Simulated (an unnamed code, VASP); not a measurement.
**Ga3Se in VASP and in the unnamed code**

Contents of INCAR:

```
SYSTEM = Ga3Se
ALGO     = Normal         ! electronic algorithm
EDIFF    = 1E-6           ! SCF threshold, eV
ENCUT    = 500            ! plane-wave cutoff, eV
GGA      = PE             ! functional
GGA_COMPAT= .FALSE.      
ISIF     = 2              ! what is computed and relaxed
ISMEAR   = -1             ! smearing method
IVDW     = 12             ! dispersion correction
LASPH    = .TRUE.         ! aspherical terms in the spheres
LCHARG   = .FALSE.        ! write CHGCAR
LREAL    = .FALSE.        ! projectors in reciprocal space
LWAVE    = .FALSE.        ! write WAVECAR
NBANDS   = 30             ! bands
NELM     = 120            ! most SCF steps
PREC     = Accurate       ! precision mode
SIGMA    = 0.1            ! smearing width, eV
```

The input KPOINTS:

```
k-points
0
G
  4 4 4
  0 0 0
```

Contents of POSCAR:

```
Ga3Se
1.0
    4.3413100000      0.0021800000      0.0006200000
    0.0021800000      4.4800900000     -0.0006700000
    0.0006200000     -0.0006700000      4.3779600000
Ga Se
3 1
Direct
    0.0008500000      0.5021400000      0.4971400000
    0.5029805605     -0.0005460493      0.5061298291
    0.5008500000      0.4974000000      0.0063700000
    0.9934600000      0.0000500000      0.9935300000
```

Input for the unnamed code:

```yaml
crystal:
  lattice:
    - [4.34131, 0.00218, 0.00062]
    - [0.00218, 4.48009, -0.00067]
    - [0.00062, -0.00067, 4.37796]
  atoms:
    - { symbol: Ga, position: [0.00085, 0.50214, 0.49714] }
    - { symbol: Ga, position: [0.502980560451438, -0.0005460493062132516, 0.5061298291212082] }
    - { symbol: Ga, position: [0.50085, 0.4974, 0.00637] }
    - { symbol: Se, position: [0.99346, 5.0e-05, 0.99353] }
basis:
  ecutwfc: 540.0
  xc_grid: 2
kpoints:
  mp_grid:
    grid: [4, 4, 4]
hamiltonian:
  xc: pbe
  dispersion: d3bj
scf:
  convergence:
    dr2_threshold: 1.0e-09
  occupations:
    method: fermi_dirac
    width: 0.1
output:
  forces: true
  stress: true
```

Alike in both runs: task single point; functional PBE; dispersion D3(BJ); k mesh 4 × 4 × 4; occupations fermi-dirac, width 0.1 eV; no spin polarisation.

|  | VASP | unnamed code |
| --- | --- | --- |
| version | VASP 6.6.1 | unnamed code |
| potentials or method | VASP PAW PBE potentials, release 64 (Ga_d, Se), cutoff 500 eV | plane waves, PAW |
| valence electrons in the cell | 45 | 55 |

```tsv
	VASP	unnamed code	unnamed code less VASP
pressure (GPa)	-1.6	-1.6	-0.05
rms of the force components (eV/Å)	0.017	0.016	-0.0005
```

Atom by atom the forces differ by 0.001 eV/Å (rms over components). VASP's potentials hold 45 valence electrons a cell and the unnamed code's 55, so a difference there can come from the potentials and not from the codes. The unnamed code's warnings: stress scf threshold loose.

The k mesh is coarse, so the values compare programs but aren't converged.
